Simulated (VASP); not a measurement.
# C (Pm-3m) in VASP: further runs

Runs on C. Level: r2SCAN. Tasks: single point.

All numbers are computed with VASP 6.6.1; they aren't measurements. Logs are shortened: lines on timing, memory, paths and dates and some standing lists are left out, and cuts for length are marked.

### 1 The cell of the first run

It takes space group Pm-3m (No. 221, cubic). Conventional cell: a = 1.777 Å, b = 1.777 Å, c = 1.777 Å, α = 90.00°, β = 90.00°, γ = 90.00°. Within 2.4 Å of C (site symmetry m-3m) lie 6 C at 1.78 Å.

### 2 Single point, r2SCAN

The input, POSCAR:

```
C
1.0
    1.2562584601      0.7253011601      1.0257846942
   -1.2562584601      0.7253011601      1.0257846942
    0.0000000000     -1.4506023202      1.0257846942
C
1
Direct
    0.0000000000      0.0000000000      0.0000000000
```

The input, INCAR.step1:

```
PREC = Accurate ; ENCUT = 660
ISMEAR = 0 ; SIGMA = 0.1
LREAL = F ; LASPH = T
NELM = 120 ; NBANDS = 8
GGA = PE ; ALGO = Normal
EDIFF = 1E-5 ; LWAVE = T
LCHARG = F ; GGA_COMPAT = F
```

The input, INCAR.step2:

```
PREC = Accurate ; ENCUT = 660
EDIFF = 1E-6 ; ISMEAR = 0
SIGMA = 0.1 ; LREAL = F
LASPH = T ; NELM = 120
ALGO = Normal ; ISIF = 2
LWAVE = F ; LCHARG = F
METAGGA = R2SCAN ; LMIXTAU = T
NBANDS = 8 ; ISTART = 1
GGA_COMPAT = F
```

The input, KPOINTS:

```
regular mesh
0
Gamma
  9 9 9
```

Potentials or basis: VASP PAW PBE potentials, release 64 (C).

Command:

```
cat potpaw_PBE.64/C/POTCAR > POTCAR
cp INCAR.step1 INCAR
mpirun -np 1 vasp_std > vasp.out
cp INCAR.step2 INCAR
mpirun -np 1 vasp_std > vasp.out
```

OUTCAR:

```text
PREC = Accurate
   ENCUT = 660
   EDIFF = 1E-6
   ISMEAR = 0
   LREAL = F
   LASPH = T
   NELM = 120
   ISIF = 2
   METAGGA = R2SCAN
   ISTART = 1

 ion  position               nearest neighbor table
   1  0.000  0.000  0.000-

  LATTYP: Found a trigonal (rhomboedric) cell.
 ALAT       =     1.7766489046
 COS(alpha) =     0.0000350685

  Lattice vectors:

 A1 = (   1.2562584601,   0.7253011601,   1.0257846942)
 A2 = (  -1.2562584601,   0.7253011601,   1.0257846942)
 A3 = (   0.0000000000,  -1.4506023202,   1.0257846942)

Analysis of symmetry for initial positions (statically):
=====================================================================
 Subroutine PRICEL returns:
 Original cell was already a primitive cell.

 Routine SETGRP: Setting up the symmetry group for a
 trigonal (rhombohedral) supercell.

 Subroutine GETGRP returns: Found 12 space group operations
 (whereof 12 operations were pure point group operations)
 out of a pool of 12 trial point group operations.

The static configuration has the point symmetry D_3d.

Analysis of symmetry for dynamics (positions and initial velocities):
=====================================================================
 Subroutine PRICEL returns:
 Original cell was already a primitive cell.

 Routine SETGRP: Setting up the symmetry group for a
 trigonal (rhombohedral) supercell.

 Subroutine GETGRP returns: Found 12 space group operations
 (whereof 12 operations were pure point group operations)
 out of a pool of 12 trial point group operations.

The dynamic configuration has the point symmetry D_3d.

 Subroutine INISYM returns: Found 12 space group operations
 (whereof 12 operations are pure point group operations),
 and found     1 'primitive' translations

----------------------------------------------------------------------------------------

                                     Primitive cell

  volume of cell :       5.6080

  direct lattice vectors                    reciprocal lattice vectors
     1.256258460  0.725301160  1.025784694     0.398007270  0.229789604  0.324954481
    -1.256258460  0.725301160  1.025784694    -0.398007270  0.229789604  0.324954481
     0.000000000 -1.450602320  1.025784694     0.000000000 -0.459579209  0.324954481

  length of vectors
     1.776648905  1.776648905  1.776648905     0.562857410  0.562857410  0.562857410

  position of ions in fractional coordinates (direct lattice)
     0.000000000  0.000000000  0.000000000

  ion indices of the primitive-cell ions
   primitive index   ion index
                 1           1

----------------------------------------------------------------------------------------

 KPOINTS: regular mesh

Automatic generation of k-mesh.
 Grid dimensions read from file:
 generate k-points for:    9    9    9

 Generating k-lattice:

  Cartesian coordinates                     Fractional coordinates (reciprocal lattice)
     0.044223030  0.025532178  0.036106053     0.111111111  0.000000000  0.000000000
    -0.044223030  0.025532178  0.036106053     0.000000000  0.111111111  0.000000000
     0.000000000 -0.051064357  0.036106053     0.000000000  0.000000000  0.111111111

  Length of vectors
     0.062539712  0.062539712  0.062539712

  Shift w.r.t. Gamma in fractional coordinates (k-lattice)
     0.000000000  0.000000000  0.000000000

 Subroutine IBZKPT returns following result:
 ===========================================

 Found     85 irreducible k-points:

 Following reciprocal coordinates:
            Coordinates               Weight
  0.000000  0.000000  0.000000      1.000000
  0.111111  0.000000  0.000000      6.000000
  0.222222  0.000000  0.000000      6.000000
  0.333333 -0.000000  0.000000      6.000000
  0.444444  0.000000  0.000000      6.000000
  0.111111  0.111111  0.000000      6.000000
[... 16 lines left out ...]
 -0.333333  0.333333  0.000000      6.000000
  0.444444  0.444444  0.000000      6.000000
 [... further k-points ...]
   k-points           NKPTS =     85   k-points in BZ     NKDIM =     85   number of bands    NBANDS=      8
   number of dos      NEDOS =    301   number of ions     NIONS =      1
   total plane-waves  NPLWV =   4096
   dimension x,y,z NGX =    16 NGY =   16 NGZ =   16
   dimension x,y,z NGXF=    32 NGYF=   32 NGZF=   32
   ions per type =               1
   NGX,Y,Z   is equivalent  to a cutoff of  14.97, 14.97, 14.97 a.u.
   NGXF,Y,Z  is equivalent  to a cutoff of  29.94, 29.94, 29.94 a.u.
 SYSTEM =  unknown system
   PREC   = accura    normal or accurate (medium, high low for compatibility)
   ISTART =      1    job   : 0-new  1-cont  2-samecut
   ICHARG =      0    charge: 1-file 2-atom 10-const
   ISPIN  =      1    spin polarized calculation?
   LNONCOLLINEAR =      F non collinear calculations
   LSORBIT =      F    spin-orbit coupling
   LASPH  =      T    aspherical Exc in radial PAW
   ENCUT  =  660.0 eV  48.51 Ry    6.96 a.u.   3.72  3.72  3.72*2*pi/ulx,y,z
   NELM   =    120;   NELMIN=  2; NELMDL=  0     # of ELM steps
   EDIFF  = 0.1E-05   stopping-criterion for ELM
   LREAL  =      F    real-space projection
   EDIFFG = 0.1E-04   stopping-criterion for IOM
   NSW    =      0    number of steps for IOM
   IBRION =     -1    ionic relax: 0-MD 1-quasi-New 2-CG
   NFREE  =      0    steps in history (QN), initial steepest desc. (CG)
   ISIF   =      2    stress and relaxation
   ISYM   =      2    0-nonsym 1-usesym 2-fastsym
   POTIM  = 0.5000    time-step for ionic-motion
   TEBEG  =    0.0;   TEEND  =   0.0 temperature during run
   PSTRESS=    0.0 pullay stress
   NELECT =       4.0000    total number of electrons
   NUPDOWN=      -1.0000    fix difference up-down
   EMIN   =  10.00;   EMAX   =-10.00  energy-range for DOS
   EFERMI =   0.00;   METHOD = LEGACY
   ISMEAR =     0;   SIGMA  =   0.10  broadening in eV -4-tet -1-fermi 0-gaus
   EFERMI_NEDOS =   21; number of points for ismear=-14 and -15
   IALGO  =     38    algorithm
   IMIX   =      4    mixing-type and parameters
     AMIX     =   0.40;   BMIX     =  1.00
     AMIX_MAG =   1.60;   BMIX_MAG =  1.00
  volume/ion in A,a.u.               =       5.61        37.84
  Fermi-wavevector in a.u.,A,eV,Ry     =   1.462716  2.764132 29.110166  2.139537
  Thomas-Fermi vector in A             =   2.578896
   LORBIT       =      0    0 simple, 1 ext, 2 COOP (PROOUT), +10 PAW based schemes
   METAGGA = R2SCAN    functional components
   LHFCALC =     F    Hartree Fock is set to
   AEXX    =    0.0000 exact exchange contribution
   IVDW    =     0    specifies the selected vdW correction
   LEPSILON=     F    determine dielectric tensor
   LRPA    =     F    only Hartree local field effects (RPA)
 non-spin polarized calculation
 Gauss-broadening in eV      SIGMA  =   0.10
  energy-cutoff  :      660.00
  volume of cell :        5.61
 maximum number of plane-waves:       227
   NGX =  7   NGY =  7   NGZ =  7

 number of electron       4.0000000 magnetization

 Free energy of the ion-electron system (eV)
  ---------------------------------------------------
  ext. energy  EPLUGINS =         0.00000000
  ---------------------------------------------------
  free energy    TOTEN  =        -7.05135162 eV

  energy without entropy =       -7.04920303  energy(sigma->0) =       -7.05027733

 E-fermi :  11.5761     XC(G=0): -14.8672

 val. band max:       11.3899744336   @ k =   0.2222   0.0000   0.0000
 cond. band min:      11.6473942470   @ k =  -0.2222   0.2222   0.1111
 fundamental gap:      0.2574198134
 Fermi energy:        11.5760761542

 k-point     1 :       0.0000    0.0000    0.0000
  band No.  band energies     occupation
      1     -12.4721      2.00000
      2      20.7601      0.00000
      3      20.7601      0.00000
      4      20.7607      0.00000
      5      37.2698      0.00000
      6      37.2698      0.00000
      7      43.7110      0.00000
      8      69.3747      0.00000

 k-point     2 :       0.1111    0.0000    0.0000
  band No.  band energies     occupation
      1     -11.9654      2.00000
      2      17.4358      0.00000
      3      21.1012      0.00000
      4      21.1016      0.00000
      5      37.8315      0.00000
      6      40.7836      0.00000
      7      43.8309      0.00000
      8      66.3764      0.00000

 k-point     3 :       0.2222    0.0000    0.0000
  band No.  band energies     occupation
      1     -10.4473      2.00000
      2      11.3900      1.99151
      3      22.0348      0.00000
      4      22.0352      0.00000
      5      39.4826      0.00000
      6      42.9243      0.00000
      7      48.0683      0.00000
      8      60.5061      0.00000

 k-point     4 :       0.3333   -0.0000    0.0000
  band No.  band energies     occupation
      1      -7.9306      2.00000
      2       5.3897      2.00000
      3      23.2521      0.00000
      4      23.2525      0.00000
      5      42.0483      0.00000
      6      42.6674      0.00000
      7      52.9405      0.00000
      8      55.3006      0.00000

 k-point     5 :       0.4444    0.0000    0.0000
  band No.  band energies     occupation
      1      -4.4580      2.00000
      2       0.0989      2.00000
      3      24.1704      0.00000
      4      24.1708      0.00000
      5      42.4284      0.00000
      6      44.7309      0.00000
      7      52.2774      0.00000
      8      52.2777      0.00000
[... 177 lines left out ...]
 k-point    22 :      -0.4444    0.3333   -0.0000
  band No.  band energies     occupation
      1      -0.3752      2.00000
      2       3.7188      2.00000
      3      12.4372      0.00000
      4      25.0973      0.00000
      5      26.2606      0.00000
      6      51.9978      0.00000
      7      54.6272      0.00000
      8      57.0461      0.00000

 k-point    23 :      -0.3333    0.3333    0.0000
  band No.  band energies     occupation
      1      -3.5844      2.00000
      2       6.9580      2.00000
      3      12.1790      0.00000
      4      25.4713      0.00000
      5      28.9331      0.00000
      6      49.7777      0.00000
      7      55.4302      0.00000
      8      58.2382      0.00000

 k-point    24 :       0.4444    0.4444    0.0000
  band No.  band energies     occupation
      1       2.4781      2.00000
      2       4.7574      2.00000
      3       8.9689      2.00000
      4      20.9454      0.00000
      5      26.9926      0.00000
      6      53.8973      0.00000
      7      54.8496      0.00000
      8      59.5335      0.00000

 [... further k-points ...]

------------------------ aborting loop because EDIFF is reached ----------------------------------------

  FORCE on cell =-STRESS in cart. coord.  units (eV):
  Direction    XX          YY          ZZ          XY          YZ          ZX
  --------------------------------------------------------------------------------------
  -------------------------------------------------------------------------------------
  Total        0.0020879      0.0020879      0.0004215      0.0000000      0.0000000      0.0000000
  in kB        0.5965039      0.5965039      0.1204224      0.0000000      0.0000000      0.0000000
  external PRESSURE =       0.4378100 kB  Pullay stress =       0.0000000 kB

 VOLUME and BASIS-vectors are now :
 -----------------------------------------------------------------------------
  energy-cutoff  :      660.00
  volume of cell :        5.61
      direct lattice vectors                 reciprocal lattice vectors
     1.256258460  0.725301160  1.025784694     0.398007270  0.229789604  0.324954481
    -1.256258460  0.725301160  1.025784694    -0.398007270  0.229789604  0.324954481
     0.000000000 -1.450602320  1.025784694     0.000000000 -0.459579209  0.324954481

 POSITION                                       TOTAL-FORCE (eV/Angst)
 -----------------------------------------------------------------------------------
      0.00000      0.00000      0.00000         0.000000      0.000000     -0.000000
 -----------------------------------------------------------------------------------
    total drift:                                0.000000      0.000000      0.000000

  FREE ENERGIE OF THE ION-ELECTRON SYSTEM (eV)
  ---------------------------------------------------
  free  energy   TOTEN  =        -7.0513516231 eV

  energy  without entropy=       -7.0492030280  energy(sigma->0) =       -7.05027733
```

Wall time 9.6 s (1 thread of Intel Xeon 8481C, shared host); peak memory 0.11 GiB.

What came out:

* Free energy: -7.0514 eV
* Pressure: 0.0 GPa
* Band gap on the k mesh: zero (bands 2 and 3 overlap by 11.79 eV)

Levels at points of the mesh, in eV from the Fermi level:
```
           k point  band 1  band 2  band 3  band 4  band 5  band 6  band 7
(0.00, 0.00, 0.00)  -24.05    9.18    9.18    9.18   25.69   25.69   32.13
```

Caveat: the k points lie up to 0.39 Å⁻¹ apart, too coarse for converged energies and pressures of a metal; the PAW data sets were made with another functional, which shifts forces and pressure a little.

(Part 1 of 2 ends here.)

The gap in the log of VASP goes by the Fermi energy; the results here count the filled bands.